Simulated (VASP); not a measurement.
# Zr2F (P-3m1) in VASP: single point with PBE

Aim: the single point of Zr2F with PBE.

All numbers are computed with VASP 6.6.1; they aren't measurements. Logs are shortened: lines on timing, memory, paths and dates and some standing lists are left out, and cuts for length are marked.

## 1. The cell of the first run

It takes space group P-3m1 (No. 164, trigonal). The conventional cell has a = 3.340 Å, b = 3.340 Å, c = 5.446 Å, α = 90.00°, β = 90.00°, γ = 120.00°. Within 3.2 Å of Zr (site symmetry 3m) lie 3 F at 2.44 Å and 3 Zr at 3.12 Å. F (site symmetry -3m) has 6 Zr at 2.44 Å within 3.2 Å.

## 2. Single point, PBE

Contents of INCAR:

```
SYSTEM = Zr2F
  ALGO = Normal
  EDIFF = 1E-6
  ENCUT = 600
  GGA = PE
  GGA_COMPAT = .FALSE.
  ISIF = 2
  ISMEAR = 0
  LASPH = .TRUE.
  LCHARG = .FALSE.
  LREAL = .FALSE.
  LWAVE = .FALSE.
  NBANDS = 22
  NELM = 120
  PREC = Accurate
  SIGMA = 0.2
```

Contents of KPOINTS:

```
k-points
0
G
  7 7 4
  0 0 0
```

Contents of POSCAR:

```
Zr2F
1.0
    3.3397079874      0.0000000000      0.0000000000
   -1.6698539937      2.8922719583      0.0000000000
    0.0000000000      0.0000000000      5.4456565404
Zr F
2 1
Direct
    0.6666666667      0.3333333333      0.7251519036
    0.3333333333      0.6666666667      0.2748480964
    0.0000000000      0.0000000000      0.0000000000
```

Potentials or basis: VASP PAW PBE potentials, release 64 (Zr_sv, F).

Run with:

```bash
$ cat potpaw_PBE.64/Zr_sv/POTCAR potpaw_PBE.64/F/POTCAR > POTCAR
$ mpirun -np 1 vasp_std > vasp.out
```

OUTCAR:

```text
SYSTEM = Zr2F
   EDIFF = 1E-6
   ENCUT = 600
   GGA = PE
   ISIF = 2
   ISMEAR = 0
   LASPH = .TRUE.
   LREAL = .FALSE.
   NELM = 120
   PREC = Accurate

 ion  position               nearest neighbor table
   1  0.667  0.333  0.725-   3 2.44   3 2.44   3 2.44   2 3.12   2 3.12   2 3.12   2 3.56   2 3.56
                             2 3.56
   2  0.333  0.667  0.275-   3 2.44   3 2.44   3 2.44   1 3.12   1 3.12   1 3.12   1 3.56   1 3.56
                             1 3.56
   3  0.000  0.000  0.000-   1 2.44   2 2.44   2 2.44   1 2.44   1 2.44   2 2.44

  LATTYP: Found a hexagonal cell.
 ALAT       =     3.3397079874
 C/A-ratio  =     1.6305786497

  Lattice vectors:

 A1 = (   3.3397079874,   0.0000000000,   0.0000000000)
 A2 = (  -1.6698539937,   2.8922719583,   0.0000000000)
 A3 = (   0.0000000000,   0.0000000000,   5.4456565404)

Analysis of symmetry for initial positions (statically):
=====================================================================
 Subroutine PRICEL returns:
 Original cell was already a primitive cell.

 Routine SETGRP: Setting up the symmetry group for a
 hexagonal supercell.

 Subroutine GETGRP returns: Found 12 space group operations
 (whereof 12 operations were pure point group operations)
 out of a pool of 24 trial point group operations.

The static configuration has the point symmetry D_3d.

Analysis of symmetry for dynamics (positions and initial velocities):
=====================================================================
 Subroutine PRICEL returns:
 Original cell was already a primitive cell.

 Routine SETGRP: Setting up the symmetry group for a
 hexagonal supercell.

 Subroutine GETGRP returns: Found 12 space group operations
 (whereof 12 operations were pure point group operations)
 out of a pool of 24 trial point group operations.

The dynamic configuration has the point symmetry D_3d.

 Subroutine INISYM returns: Found 12 space group operations
 (whereof 12 operations are pure point group operations),
 and found     1 'primitive' translations

----------------------------------------------------------------------------------------

                                     Primitive cell

  volume of cell :      52.6015

  direct lattice vectors                    reciprocal lattice vectors
[... 81 lines left out ...]
   ISTART =      0    job   : 0-new  1-cont  2-samecut
   ICHARG =      2    charge: 1-file 2-atom 10-const
   ISPIN  =      1    spin polarized calculation?
   LNONCOLLINEAR =      F non collinear calculations
   LSORBIT =      F    spin-orbit coupling
   LASPH  =      T    aspherical Exc in radial PAW
   ENCUT  =  600.0 eV  44.10 Ry    6.64 a.u.   6.67  6.67 10.88*2*pi/ulx,y,z
   NELM   =    120;   NELMIN=  2; NELMDL= -5     # of ELM steps
   EDIFF  = 0.1E-05   stopping-criterion for ELM
   LREAL  =      F    real-space projection
   EDIFFG = 0.1E-04   stopping-criterion for IOM
   NSW    =      0    number of steps for IOM
   IBRION =     -1    ionic relax: 0-MD 1-quasi-New 2-CG
   NFREE  =      0    steps in history (QN), initial steepest desc. (CG)
   ISIF   =      2    stress and relaxation
   ISYM   =      2    0-nonsym 1-usesym 2-fastsym
   POTIM  = 0.5000    time-step for ionic-motion
   TEBEG  =    0.0;   TEEND  =   0.0 temperature during run
   PSTRESS=    0.0 pullay stress
   NELECT =      31.0000    total number of electrons
   NUPDOWN=      -1.0000    fix difference up-down
   EMIN   =  10.00;   EMAX   =-10.00  energy-range for DOS
   EFERMI =   0.00;   METHOD = LEGACY
   ISMEAR =     0;   SIGMA  =   0.20  broadening in eV -4-tet -1-fermi 0-gaus
   EFERMI_NEDOS =   21; number of points for ismear=-14 and -15
   IALGO  =     38    algorithm
   IMIX   =      4    mixing-type and parameters
     AMIX     =   0.40;   BMIX     =  1.00
     AMIX_MAG =   1.60;   BMIX_MAG =  1.00
  volume/ion in A,a.u.               =      17.53       118.32
  Fermi-wavevector in a.u.,A,eV,Ry     =   1.372554  2.593751 25.632077  1.883904
  Thomas-Fermi vector in A             =   2.498151
   LORBIT       =      0    0 simple, 1 ext, 2 COOP (PROOUT), +10 PAW based schemes
   GGA     = PE    functional components
   LHFCALC =     F    Hartree Fock is set to
   AEXX    =    0.0000 exact exchange contribution
   IVDW    =     0    specifies the selected vdW correction
   LEPSILON=     F    determine dielectric tensor
   LRPA    =     F    only Hartree local field effects (RPA)
 non-spin polarized calculation
 Gauss-broadening in eV      SIGMA  =   0.20
  energy-cutoff  :      600.00
  volume of cell :       52.60
 maximum number of plane-waves:      1772
 NGX is ok and might be reduce to    28
   NGX = 13   NGY = 13   NGZ = 21

 number of electron      30.9999991 magnetization

 Free energy of the ion-electron system (eV)
  ---------------------------------------------------
  ext. energy  EPLUGINS =         0.00000000
  ---------------------------------------------------
  free energy    TOTEN  =       -22.28219295 eV

  energy without entropy =      -22.23713619  energy(sigma->0) =      -22.25966457

 E-fermi :   9.5326     XC(G=0): -11.2534

 val. band max:        9.5193638148   @ k =   0.2857   0.2857   0.5000
 cond. band min:       9.5396054976   @ k =   0.0000   0.1429   0.2500
 fundamental gap:      0.0202416829
 Fermi energy:         9.5325693894

 k-point     1 :       0.0000    0.0000    0.0000
  band No.  band energies     occupation
      1     -40.0336      2.00000
      2     -39.9195      2.00000
      3     -19.1134      2.00000
      4     -17.7992      2.00000
      5     -17.7992      2.00000
      6     -17.6911      2.00000
[... 589 lines left out ...]
     21      13.1779      0.00000
     22      13.8404      0.00000

 [... further k-points ...]
[... 5 lines left out ...]
  --------------------------------------------------------------------------------------
  -------------------------------------------------------------------------------------
  Total        0.1534514      0.1534514      0.1742754     -0.0000000      0.0000000      0.0000000
  in kB        4.6739453      4.6739453      5.3082175     -0.0000000      0.0000000      0.0000000
  external PRESSURE =       4.8853694 kB  Pullay stress =       0.0000000 kB

 VOLUME and BASIS-vectors are now :
 -----------------------------------------------------------------------------
  energy-cutoff  :      600.00
  volume of cell :       52.60
      direct lattice vectors                 reciprocal lattice vectors
     3.339707987  0.000000000  0.000000000     0.299427376  0.172874476  0.000000000
    -1.669853994  2.892271958  0.000000000     0.000000000  0.345748953  0.000000000
     0.000000000  0.000000000  5.445656540     0.000000000  0.000000000  0.183632587

 POSITION                                       TOTAL-FORCE (eV/Angst)
 -----------------------------------------------------------------------------------
      1.66985      0.96409      3.94893        -0.000000      0.000000     -0.048637
     -0.00000      1.92818      1.49673         0.000000     -0.000000      0.048637
      0.00000      0.00000      0.00000         0.000000      0.000000      0.000000
 -----------------------------------------------------------------------------------
    total drift:                               -0.000000      0.000000      0.000000

  FREE ENERGIE OF THE ION-ELECTRON SYSTEM (eV)
  ---------------------------------------------------
  free  energy   TOTEN  =       -22.2821929523 eV

  energy  without entropy=      -22.2371361940  energy(sigma->0) =      -22.25966457
```

Run time: 32 s. Hardware: 1 thread of Intel Xeon 8481C, shared host; peak memory 0.2 GiB.

What came out:

- Free energy: -22.2822 eV
- Pressure: 0.5 GPa
- Largest force: 0.049 eV/Å
- Band gap on the k mesh: zero (an odd number of electrons rules out a gap without spin polarisation)

Forces in eV/Å, atoms in the order of the input:
```
Zr   0.000  0.000 -0.049
Zr   0.000  0.000  0.049
F    0.000  0.000  0.000
```

The gap in the log of VASP goes by the Fermi energy; the results here count the filled bands.